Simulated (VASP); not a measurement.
Ta2SiI2:

```xyz
5
Lattice="3.8501 0.0000 0.0000 0.0000 3.8501 0.0000 0.0000 0.0000 8.8206" Properties=species:S:1:pos:R:3 pbc="T T T"
Ta    0.0000    1.9250    4.4103
Ta    1.9250    0.0000    4.4103
Si    0.0000    0.0000    0.0000
I     1.9250    1.9250    2.1489
I     1.9250    1.9250    6.6717
```

The cell was generated, and may not be a known phase.

```yaml
Program: VASP 6.6.1
Task: relaxation of cell and atoms
Functional: PBE
Potentials_or_basis: VASP PAW PBE potentials, release 64 (Ta_pv, Si, I)
Cutoff: 600 eV
k_mesh: 10 × 10 × 4
Occupations: gaussian, width 0.1 eV
Spin: no spin polarisation
```

At the start: pressure -0.4 GPa; volume 26.15 Å³/atom.

Question: Where does the relaxation end?

Answer: Over 8 steps the energy falls by 3.0 meV/atom and the volume is 26.52 Å³/atom (+1.4 %); space group P4/mmm (No. 123, to 0.1 Å) before and after.

Step by step:
```tsv
step	energy change (eV)	largest force (eV/Å)	pressure (GPa)	volume (Å³)
1	0.0000	0.0036	-0.35	130.75
2	-0.0076	0.0096	0.46	129.65
3	-0.0076	0.0094	0.45	129.67
4	-0.0097	0.1076	-0.04	130.70
5	-0.0097	0.1010	-0.01	130.63
6	-0.0106	0.0916	0.00	130.83
7	-0.0129	0.0629	0.00	131.42
8	-0.0150	0.0026	0.02	132.61
```

Final structure:
```
CELL_PARAMETERS angstrom
3.82331 0.00000 0.00000
0.00000 3.82331 0.00000
0.00000 0.00000 9.07156
ATOMIC_POSITIONS crystal
Ta 0.00000 0.50000 0.50000
Ta 0.50000 0.00000 0.50000
Si 0.00000 0.00000 0.00000
I 0.50000 0.50000 0.24909
I 0.50000 0.50000 0.75091
```

The PBE cell relaxation behind this (5 atoms in its input) took 33 min of wall time on one MPI rank of virtual AMD Turin. Command: `mpirun -np 1 vasp_std > vasp.out`. The host was shared, so the time is rough.
